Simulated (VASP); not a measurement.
# InAs (F-43m) in VASP: notebook

InAs is run at these levels: PBEsol; tasks: single point, relaxation of cell and atoms.

All numbers are computed with VASP 6.6.1; they aren't measurements. Logs are shortened: lines on timing, memory, paths and dates and some standing lists are left out, and cuts for length are marked.

## 1. The cell of the first run

The structure is cubic, space group F-43m (No. 216). Conventional cell: a = 5.991 Å, b = 5.991 Å, c = 5.991 Å, α = 90.00°, β = 90.00°, γ = 90.00°. In (site symmetry -43m) has 4 As at 2.59 Å within 3.4 Å. Within 3.4 Å of As (site symmetry -43m) lie 4 In at 2.59 Å.

## 2. Single point, PBEsol

Contents of INCAR:

```
PREC = Accurate ; ENCUT = 500
EDIFF = 1E-6 ; ISMEAR = 0
SIGMA = 0.01 ; LREAL = False
LASPH = True ; NELM = 120
ALGO = Normal ; ISIF = 2
LWAVE = False ; LCHARG = False
GGA = PS ; NBANDS = 16
GGA_COMPAT = False
```

Contents of KPOINTS:

```
Automatic mesh
0
Gamma
  10 10 10
```

Contents of POSCAR:

```
InAs
1.0
    0.0000000000      2.9952702968      2.9952702968
    2.9952702968      0.0000000000      2.9952702968
    2.9952702968      2.9952702968      0.0000000000
In As
1 1
Direct
    0.0000000000      0.0000000000      0.0000000000
    0.2500000000      0.2500000000      0.2500000000
```

Potentials or basis: VASP PAW PBE potentials, release 64 (In_d, As).

The run is started by

```sh
$ cat potpaw_PBE.64/In_d/POTCAR potpaw_PBE.64/As/POTCAR > POTCAR
$ mpirun -np 1 vasp_std > vasp.out
```

OUTCAR:

```text
PREC = Accurate
   ENCUT = 500
   EDIFF = 1E-6
   ISMEAR = 0
   LREAL = False
   LASPH = True
   NELM = 120
   ISIF = 2
   GGA = PS

 ion  position               nearest neighbor table
   1  0.000  0.000  0.000-   2 2.59   2 2.59   2 2.59   2 2.59
   2  0.250  0.250  0.250-   1 2.59   1 2.59   1 2.59   1 2.59

  LATTYP: Found a face centered cubic cell.
 ALAT       =     5.9905405936

  Lattice vectors:

 A1 = (   0.0000000000,   2.9952702968,   2.9952702968)
 A2 = (   2.9952702968,   0.0000000000,   2.9952702968)
 A3 = (   2.9952702968,   2.9952702968,   0.0000000000)

Analysis of symmetry for initial positions (statically):
=====================================================================
 Subroutine PRICEL returns:
 Original cell was already a primitive cell.

 Routine SETGRP: Setting up the symmetry group for a
 face centered cubic supercell.

 Subroutine GETGRP returns: Found 24 space group operations
 (whereof 24 operations were pure point group operations)
 out of a pool of 48 trial point group operations.

The static configuration has the point symmetry T_d .

Analysis of symmetry for dynamics (positions and initial velocities):
=====================================================================
 Subroutine PRICEL returns:
 Original cell was already a primitive cell.

 Routine SETGRP: Setting up the symmetry group for a
 face centered cubic supercell.

 Subroutine GETGRP returns: Found 24 space group operations
 (whereof 24 operations were pure point group operations)
 out of a pool of 48 trial point group operations.

The dynamic configuration has the point symmetry T_d .

 Subroutine INISYM returns: Found 24 space group operations
 (whereof 24 operations are pure point group operations),
 and found     1 'primitive' translations

----------------------------------------------------------------------------------------

                                     Primitive cell

  volume of cell :      53.7450

  direct lattice vectors                    reciprocal lattice vectors
     0.000000000  2.995270297  2.995270297    -0.166929843  0.166929843  0.166929843
     2.995270297  0.000000000  2.995270297     0.166929843 -0.166929843  0.166929843
     2.995270297  2.995270297  0.000000000     0.166929843  0.166929843 -0.166929843

  length of vectors
     4.235951877  4.235951877  4.235951877     0.289130969  0.289130969  0.289130969

  position of ions in fractional coordinates (direct lattice)
     0.000000000  0.000000000  0.000000000
     0.250000000  0.250000000  0.250000000

  ion indices of the primitive-cell ions
   primitive index   ion index
                 1           1
                 2           2

----------------------------------------------------------------------------------------

 KPOINTS: Automatic mesh

Automatic generation of k-mesh.
 Grid dimensions read from file:
 generate k-points for:   10   10   10

 Generating k-lattice:

  Cartesian coordinates                     Fractional coordinates (reciprocal lattice)
    -0.016692984  0.016692984  0.016692984     0.100000000  0.000000000  0.000000000
     0.016692984 -0.016692984  0.016692984     0.000000000  0.100000000  0.000000000
     0.016692984  0.016692984 -0.016692984     0.000000000  0.000000000  0.100000000

  Length of vectors
     0.028913097  0.028913097  0.028913097

  Shift w.r.t. Gamma in fractional coordinates (k-lattice)
     0.000000000  0.000000000  0.000000000

 Subroutine IBZKPT returns following result:
 ===========================================

 Found     47 irreducible k-points:

 Following reciprocal coordinates:
            Coordinates               Weight
  0.000000  0.000000  0.000000      1.000000
  0.100000  0.000000  0.000000      8.000000
  0.200000  0.000000  0.000000      8.000000
  0.300000  0.000000  0.000000      8.000000
  0.400000  0.000000  0.000000      8.000000
  0.500000  0.000000  0.000000      4.000000
[... 16 lines left out ...]
  0.300000  0.300000  0.000000      6.000000
  0.400000  0.300000  0.000000     24.000000
 [... further k-points ...]
   k-points           NKPTS =     47   k-points in BZ     NKDIM =     47   number of bands    NBANDS=     16
   number of dos      NEDOS =    301   number of ions     NIONS =      2
   total plane-waves  NPLWV =  32768
   dimension x,y,z NGX =    32 NGY =   32 NGZ =   32
   dimension x,y,z NGXF=    64 NGYF=   64 NGZF=   64
   ions per type =               1   1
   NGX,Y,Z   is equivalent  to a cutoff of  12.56, 12.56, 12.56 a.u.
   NGXF,Y,Z  is equivalent  to a cutoff of  25.12, 25.12, 25.12 a.u.
 SYSTEM =  unknown system
   PREC   = accura    normal or accurate (medium, high low for compatibility)
   ISTART =      0    job   : 0-new  1-cont  2-samecut
   ICHARG =      2    charge: 1-file 2-atom 10-const
   ISPIN  =      1    spin polarized calculation?
   LNONCOLLINEAR =      F non collinear calculations
   LSORBIT =      F    spin-orbit coupling
   LASPH  =      T    aspherical Exc in radial PAW
   ENCUT  =  500.0 eV  36.75 Ry    6.06 a.u.   7.72  7.72  7.72*2*pi/ulx,y,z
   NELM   =    120;   NELMIN=  2; NELMDL= -5     # of ELM steps
   EDIFF  = 0.1E-05   stopping-criterion for ELM
   LREAL  =      F    real-space projection
   EDIFFG = 0.1E-04   stopping-criterion for IOM
   NSW    =      0    number of steps for IOM
   IBRION =     -1    ionic relax: 0-MD 1-quasi-New 2-CG
   NFREE  =      0    steps in history (QN), initial steepest desc. (CG)
   ISIF   =      2    stress and relaxation
   ISYM   =      2    0-nonsym 1-usesym 2-fastsym
   POTIM  = 0.5000    time-step for ionic-motion
   TEBEG  =    0.0;   TEEND  =   0.0 temperature during run
   PSTRESS=    0.0 pullay stress
   NELECT =      18.0000    total number of electrons
   NUPDOWN=      -1.0000    fix difference up-down
   EMIN   =  10.00;   EMAX   =-10.00  energy-range for DOS
   EFERMI =   0.00;   METHOD = LEGACY
   ISMEAR =     0;   SIGMA  =   0.01  broadening in eV -4-tet -1-fermi 0-gaus
   EFERMI_NEDOS =   21; number of points for ismear=-14 and -15
   IALGO  =     38    algorithm
   IMIX   =      4    mixing-type and parameters
     AMIX     =   0.40;   BMIX     =  1.00
     AMIX_MAG =   1.60;   BMIX_MAG =  1.00
  volume/ion in A,a.u.               =      26.87       181.34
  Fermi-wavevector in a.u.,A,eV,Ry     =   1.136893  2.148417 17.585884  1.292526
  Thomas-Fermi vector in A             =   2.273598
   LORBIT       =      0    0 simple, 1 ext, 2 COOP (PROOUT), +10 PAW based schemes
   GGA     = PS    functional components
   LHFCALC =     F    Hartree Fock is set to
   AEXX    =    0.0000 exact exchange contribution
   IVDW    =     0    specifies the selected vdW correction
   LEPSILON=     F    determine dielectric tensor
   LRPA    =     F    only Hartree local field effects (RPA)
 non-spin polarized calculation
 Gauss-broadening in eV      SIGMA  =   0.01
  energy-cutoff  :      500.00
  volume of cell :       53.74
 maximum number of plane-waves:      1387
   NGX = 15   NGY = 15   NGZ = 15

 number of electron      17.9999999 magnetization

 Free energy of the ion-electron system (eV)
  ---------------------------------------------------
  ext. energy  EPLUGINS =         0.00000000
  ---------------------------------------------------
  free energy    TOTEN  =        -8.46395698 eV

  energy without entropy =       -8.46394155  energy(sigma->0) =       -8.46394926

 E-fermi :   4.6658     XC(G=0):  -9.4078

 val. band max:        4.6627048734   @ k =   0.0000   0.0000   0.0000
 cond. band min:       5.5971315143   @ k =   0.5000   0.0000   0.0000
 fundamental gap:      0.9344266409
 Fermi energy:         4.6657504421

 k-point     1 :       0.0000    0.0000    0.0000
  band No.  band energies     occupation
      1      -9.7325      2.00000
      2      -9.7325      2.00000
      3      -9.7325      2.00000
      4      -9.5921      2.00000
      5      -9.5921      2.00000
      6      -7.4153      2.00000
[... 8 lines left out ...]
     15      14.4029      0.00000
     16      14.4029      0.00000

 k-point     2 :       0.1000    0.0000    0.0000
  band No.  band energies     occupation
      1      -9.7482      2.00000
      2      -9.7281      2.00000
      3      -9.7281      2.00000
      4      -9.5923      2.00000
      5      -9.5923      2.00000
      6      -7.3044      2.00000
[... 8 lines left out ...]
     15      13.6269      0.00000
     16      13.6269      0.00000

 k-point     3 :       0.2000    0.0000    0.0000
  band No.  band energies     occupation
      1      -9.7870      2.00000
      2      -9.7176      2.00000
      3      -9.7176      2.00000
      4      -9.5918      2.00000
      5      -9.5918      2.00000
      6      -6.9899      2.00000
[... 8 lines left out ...]
     15      13.1546      0.00000
     16      13.1546      0.00000

 k-point     4 :       0.3000    0.0000    0.0000
  band No.  band energies     occupation
      1      -9.8309      2.00000
      2      -9.7065      2.00000
      3      -9.7065      2.00000
      4      -9.5893      2.00000
      5      -9.5893      2.00000
      6      -6.5306      2.00000
[... 8 lines left out ...]
     15      13.4635      0.00000
     16      13.4635      0.00000
[... 324 lines left out ...]
 k-point    22 :      -0.2000    0.2000    0.0000
  band No.  band energies     occupation
      1      -9.8440      2.00000
      2      -9.6999      2.00000
      3      -9.6969      2.00000
      4      -9.5970      2.00000
      5      -9.5870      2.00000
      6      -6.3755      2.00000
[... 8 lines left out ...]
     15      14.5129      0.00000
     16      15.3005      0.00000

 k-point    23 :       0.3000    0.3000    0.0000
  band No.  band energies     occupation
      1      -9.8790      2.00000
      2      -9.6734      2.00000
      3      -9.6734      2.00000
      4      -9.6198      2.00000
      5      -9.5754      2.00000
      6      -6.2387      2.00000
[... 8 lines left out ...]
     15      15.3245      0.00000
     16      16.6247      0.00000

 k-point    24 :       0.4000    0.3000    0.0000
  band No.  band energies     occupation
      1      -9.9019      2.00000
      2      -9.6652      2.00000
      3      -9.6623      2.00000
      4      -9.6230      2.00000
      5      -9.5729      2.00000
      6      -5.8632      2.00000
[... 8 lines left out ...]
     15      15.8098      0.00000
     16      16.8088      0.00000

 [... further k-points ...]
[... 5 lines left out ...]
  --------------------------------------------------------------------------------------
  -------------------------------------------------------------------------------------
  Total        1.0408198      1.0408198      1.0408198     -0.0000000     -0.0000000      0.0000000
  in kB       31.0275916     31.0275916     31.0275916     -0.0000000     -0.0000000      0.0000000
  external PRESSURE =      31.0275916 kB  Pullay stress =       0.0000000 kB

 VOLUME and BASIS-vectors are now :
 -----------------------------------------------------------------------------
  energy-cutoff  :      500.00
  volume of cell :       53.74
      direct lattice vectors                 reciprocal lattice vectors
     0.000000000  2.995270297  2.995270297    -0.166929843  0.166929843  0.166929843
     2.995270297  0.000000000  2.995270297     0.166929843 -0.166929843  0.166929843
     2.995270297  2.995270297  0.000000000     0.166929843  0.166929843 -0.166929843

 POSITION                                       TOTAL-FORCE (eV/Angst)
 -----------------------------------------------------------------------------------
      0.00000      0.00000      0.00000        -0.000000     -0.000000     -0.000000
      1.49764      1.49764      1.49764         0.000000      0.000000      0.000000
 -----------------------------------------------------------------------------------
    total drift:                               -0.000000     -0.000000     -0.000000

  FREE ENERGIE OF THE ION-ELECTRON SYSTEM (eV)
  ---------------------------------------------------
  free  energy   TOTEN  =        -8.4639569757 eV

  energy  without entropy=       -8.4639415495  energy(sigma->0) =       -8.46394926
```

It took 20 s on 1 thread of Intel Xeon (Emerald Rapids), shared host; peak memory 0.2 GiB.

What came out:

| Property | Result |
| --- | --- |
| Free energy | -8.4640 eV |
| Pressure | 3.1 GPa |
| Band gap on the k mesh | zero (filled and empty bands touch) |

Caveat: the cell stands under pressure; semilocal functionals underestimate gaps, and a narrow one can read as zero; the PAW data sets were made with another functional, which shifts forces and pressure a little; spin-orbit coupling is left out, which moves the levels of the heavy elements.

## 3. Relaxation of cell and atoms, PBEsol, target pressure 25 GPa, at which the enthalpy is minimised

This run uses another cell than the first one, of 22.92 Å³/atom.

Contents of INCAR:

```
  ALGO = Normal
  EDIFF = 1E-7
  EDIFFG = -0.004
  ENCUT = 500
  GGA = PS
  GGA_COMPAT = False
  IBRION = 2
  ISIF = 3
  ISMEAR = 0
  LASPH = True
  LCHARG = False
  LREAL = False
  LWAVE = False
  NELM = 120
  NELMIN = 4
  NSW = 70
  PREC = Accurate
  PSTRESS = 250.0
  SIGMA = 0.02
```

Contents of KPOINTS:

```
k-points
0
Gamma
  10 10 10
```

Contents of POSCAR:

```
InAs
1.0
    0.0000000000      2.8405920144      2.8405920144
    2.8405920144      0.0000000000      2.8405920144
    2.8405920144      2.8405920144      0.0000000000
In As
1 1
Direct
    0.0000000000      0.0000000000      0.0000000000
    0.2500000000      0.2500000000      0.2500000000
```

Potentials or basis: VASP PAW PBE potentials, release 64 (In_d, As).

The run is started by

```sh
$ cat potpaw_PBE.64/In_d/POTCAR potpaw_PBE.64/As/POTCAR > POTCAR
$ mpirun -np 1 vasp_std > vasp.out
```

OUTCAR:

```text
EDIFF = 1E-7
   EDIFFG = -0.004
   ENCUT = 500
   GGA = PS
   IBRION = 2
   ISIF = 3
   ISMEAR = 0
   LASPH = True
   LREAL = False
   NELM = 120
   NELMIN = 4
   NSW = 70
   PREC = Accurate
   PSTRESS = 250.0

 ion  position               nearest neighbor table
   1  0.000  0.000  0.000-   2 2.46   2 2.46   2 2.46   2 2.46
   2  0.250  0.250  0.250-   1 2.46   1 2.46   1 2.46   1 2.46

  LATTYP: Found a face centered cubic cell.
 ALAT       =     5.6811840288

  Lattice vectors:

 A1 = (   0.0000000000,   2.8405920144,   2.8405920144)
 A2 = (   2.8405920144,   0.0000000000,   2.8405920144)
 A3 = (   2.8405920144,   2.8405920144,   0.0000000000)

Analysis of symmetry for initial positions (statically):
=====================================================================
 Subroutine PRICEL returns:
 Original cell was already a primitive cell.

 Routine SETGRP: Setting up the symmetry group for a
 face centered cubic supercell.

 Subroutine GETGRP returns: Found 24 space group operations
 (whereof 24 operations were pure point group operations)
 out of a pool of 48 trial point group operations.

[... 171 lines left out ...]
  -------------------------------------------------------------------------------------
  Total        5.4228601      5.4228601      5.4228601      0.0000000      0.0000000      0.0000000
  in kB      189.5319390    189.5319390    189.5319390      0.0000000      0.0000000      0.0000000
  external PRESSURE =     -60.4680610 kB  Pullay stress =     250.0000000 kB
[... 101 lines left out ...]
--------------------------------------- Ionic step        4  -------------------------------------------

 number of electron      18.0000002 magnetization

 Free energy of the ion-electron system (eV)
  ---------------------------------------------------
  ext. energy  EPLUGINS =         0.00000000
  ---------------------------------------------------
  free energy    TOTEN  =        -7.71747999 eV

  energy without entropy =       -7.71747999  energy(sigma->0) =       -7.71747999

 E-fermi :   7.1588     XC(G=0): -10.3200

 val. band max:        7.0424410369   @ k =   0.0000   0.0000   0.0000
 cond. band min:       7.9005522763   @ k =   0.0000   0.0000   0.0000
 fundamental gap:      0.8581112394
 Fermi energy:         7.1588456793

 k-point     1 :       0.0000    0.0000    0.0000
  band No.  band energies     occupation
      1      -8.0180      2.00000
      2      -8.0180      2.00000
      3      -8.0180      2.00000
      4      -7.7588      2.00000
      5      -7.7588      2.00000
      6      -6.6276      2.00000
      7       7.0424      2.00000
      8       7.0424      2.00000
      9       7.0424      2.00000
     10       7.9006      0.00000
     11      10.9085      0.00000
     12      10.9085      0.00000
     13      10.9085      0.00000
[... 354 lines left out ...]
  band No.  band energies     occupation
      1      -8.3476      2.00000
      2      -7.8883      2.00000
      3      -7.8808      2.00000
      4      -7.8298      2.00000
      5      -7.7227      2.00000
      6      -4.4233      2.00000
      7       1.3285      2.00000
      8       3.9436      2.00000
      9       4.3110      2.00000
     10       8.6772      0.00000
     11       9.8747      0.00000
     12      14.4997      0.00000
     13      15.2428      0.00000

 [... further k-points ...]
[... 5 lines left out ...]
  --------------------------------------------------------------------------------------
  -------------------------------------------------------------------------------------
  Total        6.8586494      6.8586494      6.8586494      0.0000000      0.0000000     -0.0000000
  in kB      249.8358021    249.8358021    249.8358021      0.0000000      0.0000000     -0.0000000
  external PRESSURE =      -0.1641979 kB  Pullay stress =     250.0000000 kB
[... 21 lines left out ...]
  energy  without entropy=       -7.7174799869  energy(sigma->0) =       -7.71747999

  enthalpy is  TOTEN    =        -0.8543229082 eV   P V=        6.8631570788

 reached required accuracy - stopping structural energy minimisation
```

Wall time 65 s (1 thread of Intel Xeon 8481C, shared host); peak memory 0.19 GiB.

What came out:

- Free energy: -7.7175 eV
- Relaxed volume: 21.99 Å³/atom
- Relaxed cell: a = 3.962 Å, b = 3.962 Å, c = 3.962 Å, α = 60.00°, β = 60.00°, γ = 60.00°
- Space group after relaxing (to 0.1 Å): F-43m (No. 216)
- Energy change on relaxing (the run minimises the enthalpy): +126.7 meV/atom
- Ionic steps: 4
- Pressure after relaxing: 25.0 GPa
- Band gap on the k mesh: 0.86 eV

Step by step:
| step | energy change (eV) | largest force (eV/Å) | pressure (GPa) | volume (Å³) |
| --- | --- | --- | --- | --- |
| 1 | 0.0000 | 0.0000 | 18.95 | 45.84 |
| 2 | 0.9922 | 0.0000 | 41.02 | 40.34 |
| 3 | 0.2460 | 0.0000 | 24.81 | 44.03 |
| 4 | 0.2535 | 0.0000 | 24.98 | 43.98 |

Final structure:
```
In As
1.0
     0.00000    2.80170    2.80170
     2.80170    0.00000    2.80170
     2.80170    2.80170    0.00000
In As
1 1
Direct
  0.00000 0.00000 0.00000
  0.25000 0.25000 0.25000
```

Levels at points of the mesh, in eV from the valence-band top:
| k point | band 7 | band 8 | band 9 | band 10 | band 11 | band 12 |
| --- | --- | --- | --- | --- | --- | --- |
| (0.00, 0.00, 0.00) | 0.00 | 0.00 | 0.00 | 0.86 | 3.87 | 3.87 |
| (0.50, 0.00, 0.00) | -7.24 | -1.40 | -1.40 | 1.37 | 4.66 | 4.66 |
| (0.50, 0.50, 0.00) | -7.05 | -3.26 | -3.26 | 0.97 | 1.85 | 10.71 |

Caveat: the cell is relaxed towards a set pressure, so the run minimises the enthalpy, not the energy; the PAW data sets were made with another functional, which shifts forces and pressure a little; spin-orbit coupling is left out, which moves the levels of the heavy elements.

[end of part 1 of 2]

The gap in the log of VASP goes by the Fermi energy; the results here count the filled bands.